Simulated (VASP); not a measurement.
# SnSe2 (P-3m1) in VASP: further runs, part 2 of 2

VASP 6.6.1. Earlier steps stand in the parts before.

## 4. Single point, PBE

The input, INCAR:

```
PREC     = Accurate       # precision mode
ENCUT    = 500            # plane-wave cutoff, eV
EDIFF    = 1E-6           # SCF threshold, eV
ISMEAR   = -1             # smearing method
SIGMA    = 0.2            # smearing width, eV
LREAL    = F              # projectors in reciprocal space
LASPH    = T              # aspherical terms in the spheres
NELM     = 120            # most SCF steps
ALGO     = Normal         # electronic algorithm
ISIF     = 2              # what is computed and relaxed
LWAVE    = F              # write WAVECAR
LCHARG   = T              # write CHGCAR
GGA      = PE             # functional
LELF     = T              # ELF
LVHAR    = T            
NBANDS   = 20             # bands
GGA_COMPAT= F
```

The input, KPOINTS:

```
regular mesh
0
Gamma
  6 6 4
```

The input, POSCAR:

```
SnSe2
1.0
    3.8251493285      0.0000000000      0.0000000000
   -1.9125746643      3.3126764918      0.0000000000
    0.0000000000      0.0000000000      6.2270790148
Sn Se
1 2
Direct
    0.0000000000      0.0000000000      0.0000000000
    0.3333333333      0.6666666667      0.2530782257
    0.6666666667      0.3333333333      0.7469217743
```

Run with:

```console
> cat potpaw_PBE.64/Sn_d/POTCAR potpaw_PBE.64/Se/POTCAR > POTCAR
> mpirun -np 1 vasp_std > vasp.out
```

Wall time 39 s (1 thread of AMD EPYC (Zen 3), shared host); peak memory 0.17 GiB.

Results (log left out):

| Item | Value |
| --- | --- |
| Free energy | -11.8314 eV |
| Pressure | 3.2 GPa |
| Largest force | 0.313 eV/Å |
| Band gap on the k mesh | 0.79 eV (least direct gap 1.13 eV) |

Forces in eV/Å, atoms in the order of the input:
```
Sn   0.000  0.000  0.000
Se   0.000  0.000  0.313
Se   0.000  0.000 -0.313
```

Stress tensor (GPa, compression positive):
```
3.15 0.00 0.00
0.00 3.15 0.00
0.00 0.00 3.26
```

Levels at points of the mesh, in eV from the valence-band top:
```csv
k point,band 11,band 12,band 13,band 14,band 15,band 16
"(0.00, 0.00, 0.00)",-0.25,-0.25,-0.07,1.06,3.12,4.71
"(0.50, 0.00, 0.00)",-2.42,-1.20,-0.22,1.20,3.81,5.38
"(0.00, 0.00, 0.50)",-0.61,-0.09,-0.09,2.49,3.04,4.45
"(0.50, 0.00, 0.50)",-1.94,-0.78,-0.61,0.79,4.22,4.78
```

Caveat: the cell stands under pressure; semilocal functionals underestimate gaps, and a narrow one can read as zero; spin-orbit coupling is left out, which moves the levels of the heavy elements; this functional lacks dispersion, which binds layers or chains, so the pressure and a relaxed spacing across them are unreliable. A k mesh can miss the band edges.

## 5. Single point, HSE06

POSCAR is that of step 4.

The input, INCAR.step1:

```
SYSTEM = SnSe2
PREC     = Accurate       ! precision mode
ENCUT    = 520            ! plane-wave cutoff, eV
EDIFF    = 1E-5           ! SCF threshold, eV
ISMEAR   = 0              ! smearing method
SIGMA    = 0.01           ! smearing width, eV
LREAL    = .False.        ! projectors in reciprocal space
LASPH    = .True.         ! aspherical terms in the spheres
NELM     = 60             ! most SCF steps
ALGO     = Normal         ! electronic algorithm
ISIF     = 2              ! what is computed and relaxed
LWAVE    = .True.         ! write WAVECAR
GGA      = PE             ! functional
NBANDS   = 20             ! bands
```

The input, INCAR.step2:

```
SYSTEM = SnSe2
PREC     = Accurate       ! precision mode
ENCUT    = 520            ! plane-wave cutoff, eV
EDIFF    = 1E-6           ! SCF threshold, eV
ISMEAR   = 0              ! smearing method
SIGMA    = 0.01           ! smearing width, eV
LREAL    = .False.        ! projectors in reciprocal space
LASPH    = .True.         ! aspherical terms in the spheres
NELM     = 60             ! most SCF steps
ALGO     = Normal         ! electronic algorithm
ISIF     = 2              ! what is computed and relaxed
LWAVE    = .False.        ! write WAVECAR
LCHARG   = .True.         ! write CHGCAR
GGA      = PE             ! functional
LHFCALC  = .True.         ! exact exchange
HFSCREEN = 0.2079         ! screening, 1/A
PRECFOCK = Normal       
LELF     = .True.         ! ELF
LVHAR    = .True.       
ISTART   = 1            
NBANDS   = 20             ! bands
```

The input, KPOINTS:

```
Automatic mesh
0
Gamma
  6 6 2
  0 0 0
```

Run with:

```console
> cat potpaw_PBE.64/Sn_d/POTCAR potpaw_PBE.64/Se/POTCAR > POTCAR
> cp INCAR.step1 INCAR
> mpirun -np 1 vasp_std > vasp.out
> cp INCAR.step2 INCAR
> mpirun -np 1 vasp_std > vasp.out
```

Run time: 26 min. Hardware: 1 thread of Intel Xeon 6975P-C (Granite Rapids), shared host; peak memory 0.32 GiB.

The run converged. Its results:

```
Free energy            : -14.5469 eV
Pressure               : 0.0 GPa
Largest force          : 0.231 eV/Å
Band gap on the k mesh : 1.43 eV (least direct gap 1.92 eV)
```

Forces in eV/Å, atoms in the order of the input:
```
Sn   0.000  0.000  0.000
Se   0.000  0.000 -0.231
Se   0.000  0.000  0.231
```

Stress tensor (GPa, compression positive):
```
 0.04  0.00  0.00
 0.00  0.04  0.00
 0.00  0.00 -0.22
```

Levels at points of the mesh, in eV from the valence-band top:
```
           k point  band 10  band 11  band 12  band 13  band 14  band 15  band 16  band 17
(0.00, 0.00, 0.00)    -0.58    -0.26    -0.26    -0.12     1.80     3.93     5.63     5.63
(0.50, 0.00, 0.00)    -3.12    -2.65    -1.26    -0.24     1.82     4.65     6.24     6.34
(0.00, 0.00, 0.50)    -0.69    -0.69    -0.09    -0.09     3.28     3.85     5.34     5.34
(0.50, 0.00, 0.50)    -2.46    -2.12    -0.86    -0.66     1.43     5.06     5.66     6.68
```

Caveat: the k points lie up to 0.50 Å⁻¹ apart; the PAW data sets were made with another functional, which shifts forces and pressure a little; spin-orbit coupling is left out, which moves the levels of the heavy elements; this functional lacks dispersion, which binds layers or chains, so the pressure and a relaxed spacing across them are unreliable.

## 6. Summary

```tsv
level	k mesh	cutoff (eV)	smearing	grid for exact exchange (PRECFOCK)	share of exact exchange	screening parameter	gap on the mesh (eV)	pressure (GPa)	largest force (eV/Å)
PBE	6 × 6 × 4	500	tetrahedron	-	-	-	0.79	3.0	0.26
PBE	6 × 6 × 4	500	gaussian 0.01 eV	-	-	-	0.79	3.0	0.26
PBE	6 × 6 × 4	500	fermi-dirac 0.2 eV	-	-	-	0.79	3.2	0.31
HSE06	6 × 6 × 2	520	gaussian 0.01 eV	Normal	0.25	0.2079 1/Å	1.43	0.0	0.23
```

Alike in all rows: task single point; potentials or basis VASP PAW PBE potentials, release 64 (Sn_d, Se); no spin polarisation; cell as given.

Caveats: some runs use coarse meshes; spin-orbit coupling is left out, which moves the levels of the heavy elements; this functional lacks dispersion, which binds layers or chains, so the pressure and a relaxed spacing across them are unreliable; the cell stands under pressure (at least some runs); semilocal functionals underestimate gaps, and a narrow one can read as zero (at least some runs); the PAW data sets were made with another functional, which shifts forces and pressure a little (at least some runs).

Absolute energies hang on the potentials; compare differences alone.
